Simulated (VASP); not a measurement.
Here is a VASP 6.6.1 calculation.

Contents of INCAR:

```
SYSTEM = S
ALGO = Normal
EDIFF = 1E-6
ENCUT = 520
GGA = PE
ISIF = 2
ISMEAR = -1
LASPH = .True.
LCHARG = .True.
LELF = .True.
LREAL = .False.
LVHAR = .True.
LWAVE = .False.
NBANDS = 13
NELM = 100
PREC = Accurate
SIGMA = 0.05
```

File KPOINTS:

```
k-points
0
Gamma
  12 12 12
  0 0 0
```

File POSCAR:

```
S
1.0
    0.0000000000      2.9152781301      2.9152781301
    2.9152781301      0.0000000000      2.9152781301
    2.9152781301      2.9152781301      0.0000000000
S
2
Direct
    0.0000000000      0.0000000000      0.0000000000
    0.2500000000      0.2500000000      0.2500000000
```

Potentials or basis: VASP PAW PBE potentials, release 64 (S).

Run with:

```console
$ cat potpaw_PBE.64/S/POTCAR > POTCAR
$ mpirun -np 1 vasp_std > vasp.out
```

Task: What does it give for the pressure?

Result: -0.9 GPa.

Task: Estimate the band gap on the k mesh.

Result: Zero (bands 6 and 7 overlap by 1.12 eV).

Timing: the PBE single point behind this (2 atoms in its input) took 30 s of wall time on one MPI rank of Intel Xeon 8259CL. The host was shared, so the time is rough.
